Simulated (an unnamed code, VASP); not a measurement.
ScS4 in VASP and in the unnamed code

```
Sc S
1.0
     5.56809    0.00000    0.00000
     0.00000    5.56809    0.00000
     0.00000    0.00000    7.17491
Sc S
2 8
Direct
  0.50000 0.50000 0.00000
  0.00000 0.00000 0.00000
  0.86904 0.36904 0.22091
  0.13096 0.63096 0.22091
  0.86904 0.63096 0.77909
  0.13096 0.36904 0.77909
  0.63096 0.13096 0.77909
  0.36904 0.86904 0.77909
  0.36904 0.13096 0.22091
  0.63096 0.86904 0.22091
```

Alike in both runs: functional PBE; k mesh 6 × 6 × 6; occupations gaussian, width 0.1 eV; no spin polarisation.

The unnamed code relaxed the structure, and its values are those at the end. VASP's run is a single point on that final structure, the one shown.

|  | VASP | unnamed code |
| --- | --- | --- |
| version | VASP 6.6.1 | unnamed code |
| potentials or method | VASP PAW PBE potentials, release 64 (Sc_sv, S) | scalar-relativistic, plane waves, PAW |
| plane-wave cutoff (eV) | 520 | 420 |
| valence electrons in the cell | 70 | 70 |

The unnamed code gave:

| Property | Result |
| --- | --- |
| gap on the k mesh at the Fermi level (eV) | none |
| pressure (GPa) | 0.0 |
| rms of the force components (eV/Å) | 0.000 |

Problem. What did VASP give for the same quantities?

Solution. gap on the k mesh at the Fermi level (eV): none; pressure (GPa): -0.2; rms of the force components (eV/Å): 0.065.

A gap of «none» marks a metal or a gap that the smearing closes.

How long it took:

|  | VASP | unnamed code |
| --- | --- | --- |
| wall time | not given | 187 s |
| run on | 1 core | 1 thread |
| processor | AMD EPYC 7R13 (Zen 3) | AMD EPYC 7R43 (Zen 3) |
| launch command | `mpirun -np 1 vasp_std > vasp.out` | `dft run input.yaml --threads 1 --pin off --max-ram 2560MiB --backend cpu --events-out ev --progress --plain --runs-dir out` |

Each time is that of a single run on a shared host, so it is rough. The unnamed code's time covers its whole relaxation, of 8 steps. The unnamed code was a development build. These times show the scale of the cost.
